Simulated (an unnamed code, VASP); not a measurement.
One calculation of TiAl3, two programs

```
Ti Al
1.0
     3.94834    0.00000   -0.14806
     0.00000    3.94834    0.00000
    -0.14806    0.00000    3.94834
Ti Al
1 3
Direct
  0.00000 0.00000 0.00000
  0.50000 0.50000 0.00000
  0.50000 0.00000 0.50000
  0.00000 0.50000 0.50000
```

Change from the starting cell: strain -0.0750 x Voigt [0, 0, 0, 0, 1, 0], atoms carried along.

Alike in both runs: task single point; functional PBEsol; k mesh 12 × 12 × 12; occupations gaussian, width 0.15 eV; no spin polarisation.

```csv
,VASP,unnamed code
version,VASP 6.6.1,unnamed code
potentials or method,"VASP PAW PBE potentials, release 64 (Ti_sv, Al)","scalar-relativistic, plane waves, PAW"
plane-wave cutoff (eV),520,420
valence electrons in the cell,21,21
```

The unnamed code gave:

| Item | Value |
| --- | --- |
| gap on the k mesh at the Fermi level (eV) | none |
| pressure (GPa) | 0.9 |
| traceless stress, the component that is largest in VASP (GPa) | 6.24 |

Question: Which values does VASP return?

Answer: gap on the k mesh at the Fermi level (eV): none; pressure (GPa): 0.9; traceless stress, the component that is largest in VASP (GPa): 6.27.

VASP's potentials were made for PBE, not for PBEsol. A gap of «none» marks a metal or a gap that the smearing closes. The functional is the same, so the differences come from potentials, cutoffs and numerics.

How long it took:

|  | VASP | unnamed code |
| --- | --- | --- |
| wall time | not given | 7.1 s |
| run on | 1 core | 1 thread |
| processor | Intel Xeon 8259CL | Intel Xeon 6975P-C (Granite Rapids) |
| launch command | `mpirun -np 1 vasp_std > vasp.out` | `dft run input.yaml --threads 1 --pin off --max-ram 2560MiB --backend cpu --events-out ev --progress --plain --runs-dir out` |

Each run was timed once on a host shared with other jobs, which can slow it. A time includes anything else that the run computed. The unnamed code was a development build.
